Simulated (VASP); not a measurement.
# Cu3I (Pm-3m) in VASP: a series of runs

The runs below take Cu3I through single point, relaxation of cell and atoms, with PBE.

All numbers are computed with VASP 6.6.1; they aren't measurements. Logs are shortened: lines on timing, memory, paths and dates and some standing lists are left out, and cuts for length are marked.

## (1) The cell of the first run

The structure is cubic, space group Pm-3m (No. 221). The conventional cell has a = 4.064 Å, b = 4.064 Å, c = 4.064 Å, α = 90.00°, β = 90.00°, γ = 90.00°. Within 3.8 Å of Cu (site symmetry 4/mmm) lie 8 Cu at 2.87 Å and 4 I at 2.87 Å. Within 3.8 Å of I (site symmetry m-3m) lie 12 Cu at 2.87 Å.

## (2) Single point, PBE

The input, INCAR:

```
PREC = Accurate
ENCUT = 520
EDIFF = 1E-6
ISMEAR = 0
SIGMA = 0.1
LREAL = F
LASPH = T
NELM = 60
ALGO = Normal
ISIF = 2
LWAVE = F
LCHARG = T
GGA = PE
LELF = T
LVHAR = T
NBANDS = 28
```

The input, KPOINTS:

```
Automatic mesh
0
Gamma
  4 4 4
```

The input, POSCAR:

```
Cu3I
1.0
    4.0643331300      0.0000000000      0.0000000000
    0.0000000000      4.0643331300      0.0000000000
    0.0000000000      0.0000000000      4.0643331300
Cu I
3 1
Direct
    0.0000000000      0.5000000000      0.5000000000
    0.5000000000      0.0000000000      0.5000000000
    0.5000000000      0.5000000000      0.0000000000
    0.0000000000      0.0000000000      0.0000000000
```

Potentials or basis: VASP PAW PBE potentials, release 64 (Cu, I).

Command:

```
> cat potpaw_PBE.64/Cu/POTCAR potpaw_PBE.64/I/POTCAR > POTCAR
> mpirun -np 1 vasp_std > vasp.out
```

OUTCAR:

```text
PREC = Accurate
   ENCUT = 520
   EDIFF = 1E-6
   ISMEAR = 0
   LREAL = F
   LASPH = T
   NELM = 60
   ISIF = 2
   GGA = PE

 ion  position               nearest neighbor table
   1  0.000  0.500  0.500-   4 2.87   4 2.87   4 2.87   4 2.87
   2  0.500  0.000  0.500-   4 2.87   4 2.87   4 2.87   4 2.87
   3  0.500  0.500  0.000-   4 2.87   4 2.87   4 2.87   4 2.87
   4  0.000  0.000  0.000-   1 2.87   2 2.87   3 2.87   1 2.87   2 2.87   1 2.87   3 2.87   1 2.87
                             2 2.87   3 2.87   2 2.87   3 2.87

  LATTYP: Found a simple cubic cell.
 ALAT       =     4.0643331300

  Lattice vectors:

 A1 = (   4.0643331300,   0.0000000000,   0.0000000000)
 A2 = (   0.0000000000,   4.0643331300,   0.0000000000)
 A3 = (   0.0000000000,   0.0000000000,   4.0643331300)

Analysis of symmetry for initial positions (statically):
=====================================================================
 Subroutine PRICEL returns:
 Original cell was already a primitive cell.

 Routine SETGRP: Setting up the symmetry group for a
 simple cubic supercell.

 Subroutine GETGRP returns: Found 48 space group operations
 (whereof 48 operations were pure point group operations)
 out of a pool of 48 trial point group operations.

The static configuration has the point symmetry O_h .

Analysis of symmetry for dynamics (positions and initial velocities):
=====================================================================
 Subroutine PRICEL returns:
 Original cell was already a primitive cell.

 Routine SETGRP: Setting up the symmetry group for a
 simple cubic supercell.

 Subroutine GETGRP returns: Found 48 space group operations
 (whereof 48 operations were pure point group operations)
 out of a pool of 48 trial point group operations.

The dynamic configuration has the point symmetry O_h .

 Subroutine INISYM returns: Found 48 space group operations
 (whereof 48 operations are pure point group operations),
 and found     1 'primitive' translations

----------------------------------------------------------------------------------------

                                     Primitive cell

  volume of cell :      67.1379

  direct lattice vectors                    reciprocal lattice vectors
     4.064333130  0.000000000  0.000000000     0.246042824  0.000000000  0.000000000
     0.000000000  4.064333130  0.000000000     0.000000000  0.246042824  0.000000000
     0.000000000  0.000000000  4.064333130     0.000000000  0.000000000  0.246042824

  length of vectors
     4.064333130  4.064333130  4.064333130     0.246042824  0.246042824  0.246042824

  position of ions in fractional coordinates (direct lattice)
     0.000000000  0.500000000  0.500000000
     0.500000000  0.000000000  0.500000000
     0.500000000  0.500000000  0.000000000
     0.000000000  0.000000000  0.000000000

  ion indices of the primitive-cell ions
   primitive index   ion index
                 1           1
                 2           2
                 3           3
                 4           4

----------------------------------------------------------------------------------------

 KPOINTS: Automatic mesh

Automatic generation of k-mesh.
 Grid dimensions read from file:
 generate k-points for:    4    4    4

 Generating k-lattice:

  Cartesian coordinates                     Fractional coordinates (reciprocal lattice)
     0.061510706  0.000000000  0.000000000     0.250000000  0.000000000  0.000000000
     0.000000000  0.061510706  0.000000000     0.000000000  0.250000000  0.000000000
     0.000000000  0.000000000  0.061510706     0.000000000  0.000000000  0.250000000

  Length of vectors
     0.061510706  0.061510706  0.061510706

  Shift w.r.t. Gamma in fractional coordinates (k-lattice)
     0.000000000  0.000000000  0.000000000

 Subroutine IBZKPT returns following result:
 ===========================================

 Found     10 irreducible k-points:

 Following reciprocal coordinates:
            Coordinates               Weight
  0.000000  0.000000  0.000000      1.000000
  0.250000  0.000000  0.000000      6.000000
  0.500000  0.000000  0.000000      3.000000
  0.250000  0.250000  0.000000     12.000000
  0.500000  0.250000  0.000000     12.000000
  0.500000  0.500000  0.000000      3.000000
  0.250000  0.250000  0.250000      8.000000
  0.500000  0.250000  0.250000     12.000000
  0.500000  0.500000  0.250000      6.000000
  0.500000  0.500000  0.500000      1.000000
   k-points           NKPTS =     10   k-points in BZ     NKDIM =     10   number of bands    NBANDS=     28
   number of dos      NEDOS =    301   number of ions     NIONS =      4
   total plane-waves  NPLWV =  27000
   dimension x,y,z NGX =    30 NGY =   30 NGZ =   30
   dimension x,y,z NGXF=    60 NGYF=   60 NGZF=   60
   ions per type =               3   1
   NGX,Y,Z   is equivalent  to a cutoff of  12.27, 12.27, 12.27 a.u.
   NGXF,Y,Z  is equivalent  to a cutoff of  24.54, 24.54, 24.54 a.u.
 SYSTEM =  unknown system
   PREC   = accura    normal or accurate (medium, high low for compatibility)
   ISTART =      0    job   : 0-new  1-cont  2-samecut
   ICHARG =      2    charge: 1-file 2-atom 10-const
   ISPIN  =      1    spin polarized calculation?
   LNONCOLLINEAR =      F non collinear calculations
   LSORBIT =      F    spin-orbit coupling
   LASPH  =      T    aspherical Exc in radial PAW
   ENCUT  =  520.0 eV  38.22 Ry    6.18 a.u.   7.56  7.56  7.56*2*pi/ulx,y,z
   NELM   =     60;   NELMIN=  2; NELMDL= -5     # of ELM steps
   EDIFF  = 0.1E-05   stopping-criterion for ELM
   LREAL  =      F    real-space projection
   EDIFFG = 0.1E-04   stopping-criterion for IOM
   NSW    =      0    number of steps for IOM
   IBRION =     -1    ionic relax: 0-MD 1-quasi-New 2-CG
   NFREE  =      0    steps in history (QN), initial steepest desc. (CG)
   ISIF   =      2    stress and relaxation
   ISYM   =      2    0-nonsym 1-usesym 2-fastsym
   POTIM  = 0.5000    time-step for ionic-motion
   TEBEG  =    0.0;   TEEND  =   0.0 temperature during run
   PSTRESS=    0.0 pullay stress
   NELECT =      40.0000    total number of electrons
   NUPDOWN=      -1.0000    fix difference up-down
   EMIN   =  10.00;   EMAX   =-10.00  energy-range for DOS
   EFERMI =   0.00;   METHOD = LEGACY
   ISMEAR =     0;   SIGMA  =   0.10  broadening in eV -4-tet -1-fermi 0-gaus
   EFERMI_NEDOS =   21; number of points for ismear=-14 and -15
   IALGO  =     38    algorithm
   IMIX   =      4    mixing-type and parameters
     AMIX     =   0.40;   BMIX     =  1.00
     AMIX_MAG =   1.60;   BMIX_MAG =  1.00
  volume/ion in A,a.u.               =      16.78       113.27
  Fermi-wavevector in a.u.,A,eV,Ry     =   1.377544  2.603181 25.818795  1.897628
  Thomas-Fermi vector in A             =   2.502688
   LORBIT       =      0    0 simple, 1 ext, 2 COOP (PROOUT), +10 PAW based schemes
   GGA     = PE    functional components
   LHFCALC =     F    Hartree Fock is set to
   AEXX    =    0.0000 exact exchange contribution
   IVDW    =     0    specifies the selected vdW correction
   LEPSILON=     F    determine dielectric tensor
   LRPA    =     F    only Hartree local field effects (RPA)
 non-spin polarized calculation
 Gauss-broadening in eV      SIGMA  =   0.10
  energy-cutoff  :      520.00
  volume of cell :       67.14
 maximum number of plane-waves:      1856
   NGX = 15   NGY = 15   NGZ = 15

 number of electron      39.9999936 magnetization

 Free energy of the ion-electron system (eV)
  ---------------------------------------------------
  ext. energy  EPLUGINS =         0.00000000
  ---------------------------------------------------
  free energy    TOTEN  =       -10.56427007 eV

  energy without entropy =      -10.55837504  energy(sigma->0) =      -10.56132256

 E-fermi :   8.2404     XC(G=0): -11.3527

 val. band max:        8.1564192967   @ k =   0.2500   0.2500   0.2500
 cond. band min:       8.2750810534   @ k =   0.5000   0.5000   0.5000
 fundamental gap:      0.1186617566
 Fermi energy:         8.2404184984

 k-point     1 :       0.0000    0.0000    0.0000
  band No.  band energies     occupation
      1      -7.5325      2.00000
      2       3.0354      2.00000
      3       3.3180      2.00000
      4       3.3180      2.00000
      5       3.3180      2.00000
      6       4.0863      2.00000
[... 20 lines left out ...]
     27      16.0740      0.00000
     28      16.0740      0.00000

 k-point     2 :       0.2500    0.0000    0.0000
  band No.  band energies     occupation
      1      -7.3111      2.00000
      2       0.8862      2.00000
      3       3.0274      2.00000
      4       3.0274      2.00000
      5       3.7315      2.00000
      6       4.3548      2.00000
[... 20 lines left out ...]
     27      15.4661      0.00000
     28      15.4661      0.00000

 k-point     3 :       0.5000    0.0000    0.0000
  band No.  band energies     occupation
      1      -7.0549      2.00000
      2      -0.3065      2.00000
      3       2.8399      2.00000
      4       2.8399      2.00000
      5       4.2037      2.00000
      6       4.6198      2.00000
[... 20 lines left out ...]
     27      16.4193      0.00000
     28      17.6783      0.00000

 k-point     4 :       0.2500    0.2500    0.0000
  band No.  band energies     occupation
      1      -7.1111      2.00000
      2       0.9288      2.00000
      3       1.5289      2.00000
      4       2.8961      2.00000
      5       4.0691      2.00000
      6       4.4647      2.00000
[... 144 lines left out ...]
     27      16.8640      0.00000
     28      18.1141      0.00000

 k-point     9 :       0.5000    0.5000    0.2500
  band No.  band energies     occupation
      1      -6.5759      2.00000
      2       1.0719      2.00000
      3       1.0719      2.00000
      4       2.2535      2.00000
      5       3.9206      2.00000
      6       4.4472      2.00000
[... 20 lines left out ...]
     27      18.7648      0.00000
     28      18.7653      0.00000

 k-point    10 :       0.5000    0.5000    0.5000
  band No.  band energies     occupation
      1      -6.4509      2.00000
      2       1.7266      2.00000
      3       1.7266      2.00000
      4       1.7266      2.00000
      5       3.8078      2.00000
      6       3.8078      2.00000
[... 20 lines left out ...]
     27      20.2393      0.00000
     28      20.2393      0.00000

------------------------ aborting loop because EDIFF is reached ----------------------------------------

  FORCE on cell =-STRESS in cart. coord.  units (eV):
  Direction    XX          YY          ZZ          XY          YZ          ZX
  --------------------------------------------------------------------------------------
  -------------------------------------------------------------------------------------
  Total        0.1079486      0.1079486      0.1079486     -0.0000000     -0.0000000      0.0000000
  in kB        2.5760820      2.5760820      2.5760820     -0.0000000     -0.0000000      0.0000000
  external PRESSURE =       2.5760820 kB  Pullay stress =       0.0000000 kB

 VOLUME and BASIS-vectors are now :
 -----------------------------------------------------------------------------
  energy-cutoff  :      520.00
  volume of cell :       67.14
      direct lattice vectors                 reciprocal lattice vectors
     4.064333130  0.000000000  0.000000000     0.246042824  0.000000000  0.000000000
     0.000000000  4.064333130  0.000000000     0.000000000  0.246042824  0.000000000
     0.000000000  0.000000000  4.064333130     0.000000000  0.000000000  0.246042824

 POSITION                                       TOTAL-FORCE (eV/Angst)
 -----------------------------------------------------------------------------------
      0.00000      2.03217      2.03217         0.000000      0.000000      0.000000
      2.03217      0.00000      2.03217         0.000000      0.000000      0.000000
      2.03217      2.03217      0.00000         0.000000      0.000000      0.000000
      0.00000      0.00000      0.00000         0.000000      0.000000      0.000000
 -----------------------------------------------------------------------------------
    total drift:                                0.000000      0.000000     -0.000000

  FREE ENERGIE OF THE ION-ELECTRON SYSTEM (eV)
  ---------------------------------------------------
  free  energy   TOTEN  =       -10.5642700713 eV

  energy  without entropy=      -10.5583750413  energy(sigma->0) =      -10.56132256
```

It took 28 s on 1 thread of Intel Xeon Platinum 8259CL at 2.50GHz (Skylake/Cascade Lake), shared host; peak memory 0.17 GiB.

What came out:

* Free energy: -10.5643 eV
* Pressure: 0.3 GPa
* Band gap on the k mesh: 0.12 eV (least direct gap 0.49 eV)

Caveat: spin-orbit coupling is left out, which moves the levels of the heavy elements.

(Part 1 of 3 ends here.)

The gap in the log of VASP goes by the Fermi energy; the results here count the filled bands.